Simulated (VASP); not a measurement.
Input of a VASP 6.6.1 run:

File INCAR:

```
PREC = Accurate ; ENCUT = 500
EDIFF = 1E-6 ; ISMEAR = 0
SIGMA = 0.15 ; LREAL = F
LASPH = T ; NELM = 120
ALGO = Normal ; ISIF = 2
LWAVE = F ; LCHARG = F
GGA = PE ; NBANDS = 47
GGA_COMPAT = F
```

KPOINTS

```
regular mesh
0
Gamma
  3 3 2
```

Contents of POSCAR:

```
Cd3SnS4
1.0
    6.1178173709      0.0000000000      0.0000000000
   -3.0589086854      5.2981852589      0.0000000000
    0.0000000000      0.0000000000      5.2347859252
Cd Sn S
3 1 4
Direct
    0.5000000000      0.0000000000      0.0000000000
    0.0000000000      0.5000000000      0.0000000000
    0.5000000000      0.5000000000      0.0000000000
    0.0000000000      0.0000000000      0.5000000000
    0.0000000000      0.0000000000      0.0000000000
    0.5000000000      0.0000000000      0.5000000000
    0.0000000000      0.5000000000      0.5000000000
    0.5000000000      0.5000000000      0.5000000000
```

Potentials or basis: VASP PAW PBE potentials, release 64 (Cd, Sn_d, S).

Command:

```sh
$ cat potpaw_PBE.64/Cd/POTCAR potpaw_PBE.64/Sn_d/POTCAR potpaw_PBE.64/S/POTCAR > POTCAR
$ mpirun -np 1 vasp_std > vasp.out
```

Q: Estimate the band gap on the k mesh.

A: Zero (bands 37 and 38 overlap by 1.79 eV).

Q: Predict the pressure.

A: 0.7 GPa.

Caveat: the k points lie up to 0.60 Å⁻¹ apart, too coarse for converged energies and pressures of a metal; spin-orbit coupling is left out, which moves the levels of the heavy elements.

Cost: the PBE single point behind this (8 atoms in its input) took 50 s (wall time) on one MPI rank of Intel Xeon 8481C. The host was shared with other jobs, which can slow a run.
